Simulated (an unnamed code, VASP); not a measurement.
## BaTiO3 in VASP and in the unnamed code

File INCAR:

```
SYSTEM = BaTiO3
PREC = Accurate ; ENCUT = 520
EDIFF = 1E-8 ; ISMEAR = -1
SIGMA = 0.05 ; LREAL = .FALSE.
LASPH = .TRUE. ; NELM = 80
ALGO = Normal ; ISIF = 2
LWAVE = .FALSE. ; LCHARG = .FALSE.
GGA = PE ; LEFG = .TRUE.
NBANDS = 28
```

Contents of KPOINTS:

```
Automatic mesh
0
G
  9 9 9
  0 0 0
```

Contents of POSCAR:

```
BaTiO3
1.0
    2.7699444471      1.5992281722      2.2704176869
   -2.7699444471      1.5992281722      2.2704176869
    0.0000000000     -3.1984563444      2.2704176869
Ba Ti O
1 1 3
Direct
    0.0000000000      0.0000000000      0.0000000000
    0.5140000000      0.5140000000      0.5140000000
    0.4916000000      0.4916000000      0.9815000000
    0.4916000000      0.9815000000      0.4916000000
    0.9815000000      0.4916000000      0.4916000000
```

Input for the unnamed code:

```yaml
crystal:
  lattice:
    - [2.7699444471, 1.5992281722, 2.2704176869]
    - [-2.7699444471, 1.5992281722, 2.2704176869]
    - [0.0, -3.1984563444, 2.2704176869]
  atoms:
    - { symbol: Ba, position: [0.0, 0.0, 0.0] }
    - { symbol: Ti, position: [0.514, 0.514, 0.514] }
    - { symbol: O, position: [0.4916, 0.4916, 0.9815] }
    - { symbol: O, position: [0.4916, 0.9815, 0.4916] }
    - { symbol: O, position: [0.9815, 0.4916, 0.4916] }
kpoints:
  mp_grid: { grid: [9, 9, 9] }
scf:
  occupations: { method: fermi_dirac, width: 0.05 }
hamiltonian:
  xc: pbe
  pseudopotentials: { kind: paw }
output:
  forces: true
  stress: true
  eigenvalues: true
  efg: { contact_densities: true }
```

Change from the starting cell: volume scaled by 0.94, PAW files.

Alike in both runs: task electric field gradients; functional PBE; k mesh 9 × 9 × 9; occupations fermi-dirac, width 0.05 eV; no spin polarisation.

|  | VASP | unnamed code |
| --- | --- | --- |
| version | VASP 6.6.1 | unnamed code |
| potentials or method | VASP PAW PBE potentials, release 64 (Ba_sv, Ti_sv, O) | PAW with the unnamed code's default frozen-core files, scalar-relativistic |
| plane-wave cutoff (eV) | 520 | 420 |
| valence electrons in the cell | 40 | 40 |

```tsv
	VASP	unnamed code	unnamed code less VASP
gap on the k mesh at the Fermi level (eV)	2.55	2.61	+0.065
pressure (GPa)	19.9	17.7	-2.26
traceless stress, the component that is largest in VASP (GPa)	-0.73	-0.67	+0.053
rms of the force components (eV/Å)	0.381	0.354	-0.0271
size of Vzz on the site where it differs most (V/Å²)	15.4	16.3	+0.84
```

Atom by atom the forces differ by 0.030 eV/Å (rms over components).

Neither program's run includes spin-orbit coupling.

Time and hardware:

- unnamed code: 9.1 s of wall time on 2 threads of an Arm Neoverse V1, started by `dft run input.yaml --threads 2 --pin off --max-ram 6144MiB --backend cpu --events-out ev --progress --plain --runs-dir out`.

Each run was timed once on a host shared with other jobs, which can slow it. A run may also have computed things that aren't shown. The unnamed code was a development build. These times show the scale of the cost.
